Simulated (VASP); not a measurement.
The system is Mg2Ga2O3.

```
Mg Ga O
1.0
     5.14991    0.00000    0.00000
    -2.57496    4.45995    0.00000
     0.00000    0.00000    5.27556
Mg Ga O
2 2 3
Direct
  0.33333 0.66667 0.50000
  0.66667 0.33333 0.50000
  0.00000 0.00000 0.21407
  0.00000 0.00000 0.78593
  0.50000 0.00000 0.50000
  0.00000 0.50000 0.50000
  0.50000 0.50000 0.50000
```

The cell was generated, and may not be a known phase.

```yaml
Program: VASP 6.6.1
Task: relaxation of cell and atoms
Functional: PBE
Potentials_or_basis: VASP PAW PBE potentials, release 64 (Mg, Ga_d, O)
Cutoff: 600 eV
k_mesh: 3 × 3 × 2
Occupations: gaussian, width 0.15 eV
Spin: no spin polarisation
```

At the start: pressure 71.4 GPa; volume 17.31 Å³/atom.

Question: How do energy, volume and symmetry change on relaxing?

Answer: Over 12 steps the energy falls by 2111.0 meV/atom and the volume is 28.35 Å³/atom (+63.8 %); space group P6/mmm (No. 191, to 0.1 Å) before and after.

Step by step:
```tsv
step	energy change (eV)	largest force (eV/Å)	pressure (GPa)	volume (Å³)
1	0.0000	5.1235	71.37	121.17
2	-5.9087	0.3842	-14.20	298.20
3	-14.3758	1.7550	-1.69	196.03
4	-14.4197	1.8455	-0.70	192.41
5	-14.4307	1.9360	0.36	188.91
6	-14.6962	0.6954	0.31	191.20
7	-14.7613	0.1822	0.55	193.37
8	-14.7615	0.1456	0.54	193.27
9	-14.7727	0.0429	0.09	196.12
10	-14.7750	0.0384	-0.28	198.58
11	-14.7765	0.0824	0.09	198.38
12	-14.7770	0.0684	-0.03	198.45
```

Final structure:
```xyz
7
Lattice="6.3343 0.0000 0.0000 -3.1671 5.4856 0.0000 0.0000 0.0000 5.7111" Properties=species:S:1:pos:R:3 pbc="T T T"
Mg    0.0000    3.6571    2.8556
Mg    3.1671    1.8286    2.8556
Ga    0.0000    0.0000    1.5107
Ga    0.0000    0.0000    4.2004
O     3.1671    0.0000    2.8556
O    -1.5836    2.7428    2.8556
O     1.5836    2.7428    2.8556
```

Caveat: the k points lie up to 0.55 Å⁻¹ apart in the final cell; the volume moved by over 15 % at a fixed basis, so the end points are rough; the relaxation stopped at a loose force limit of 0.08 eV/Å, so its end isn't a converged minimum.

Timing: the PBE cell relaxation behind this (7 atoms in its input) took 7.3 min on one MPI rank of Intel Xeon 8481C. Command: `mpirun -np 1 vasp_std > vasp.out`. The host was shared with other jobs.
